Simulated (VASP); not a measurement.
Wanted: the native input for a VASP 6.6.1 run.

```
Task                   : single point
Functional             : r2SCAN
Potentials or basis    : VASP PAW PBE potentials, release 64 (Rb_sv)
Cutoff                 : 520 eV
k mesh                 : 5 × 5 × 5
Occupations            : methfessel-paxton, width 0.1 eV
Spin                   : no spin polarisation
Dipole correction      : no
Further INCAR settings : ALGO = Normal; EDIFF = 1e-06; NBANDS = 16
```

The system is Rb.

```
CELL_PARAMETERS angstrom
0.00000 5.22193 5.22193
5.22193 0.00000 5.22193
5.22193 5.22193 0.00000
ATOMIC_POSITIONS crystal
Rb 0.00000 0.00000 0.00000
Rb 0.25000 0.25000 0.25000
```

This isn't the form of Rb at room conditions, which is bcc.

One way to write it, as run:

POSCAR

```
Rb
1.0
    0.0000000000      5.2219291365      5.2219291365
    5.2219291365      0.0000000000      5.2219291365
    5.2219291365      5.2219291365      0.0000000000
Rb
2
Direct
    0.0000000000      0.0000000000      0.0000000000
    0.2500000000      0.2500000000      0.2500000000
```

INCAR.step1

```
ALGO = Normal ; EDIFF = 1E-4
ENCUT = 520 ; GGA = PE
ISMEAR = 1 ; LASPH = True
LCHARG = False ; LREAL = False
LWAVE = True ; NBANDS = 16
NELM = 80 ; PREC = Accurate
SIGMA = 0.1
```

INCAR.step2

```
ALGO = Normal ; EDIFF = 1E-6
ENCUT = 520 ; ISIF = 2
ISMEAR = 1 ; ISTART = 1
LASPH = True ; LCHARG = False
LMIXTAU = True ; LREAL = False
LWAVE = False ; METAGGA = R2SCAN
NBANDS = 16 ; NELM = 80
PREC = Accurate ; SIGMA = 0.1
```

KPOINTS

```
k-points
0
Gamma
  5 5 5
```

Potentials or basis: VASP PAW PBE potentials, release 64 (Rb_sv).

Command:

```bash
$ cat potpaw_PBE.64/Rb_sv/POTCAR > POTCAR
$ cp INCAR.step1 INCAR
$ mpirun -np 1 vasp_std > vasp.out
$ cp INCAR.step2 INCAR
$ mpirun -np 1 vasp_std > vasp.out
```

It gave:

```yaml
Pressure: 0.0 GPa
```

Caveat: the PAW data sets were made with another functional, which shifts forces and pressure a little.

Run time: 8.1 min on 1 thread of AMD EPYC 7R43 64-Core Processor (Zen 3), with other jobs on the host, peak memory 0.39 GiB.
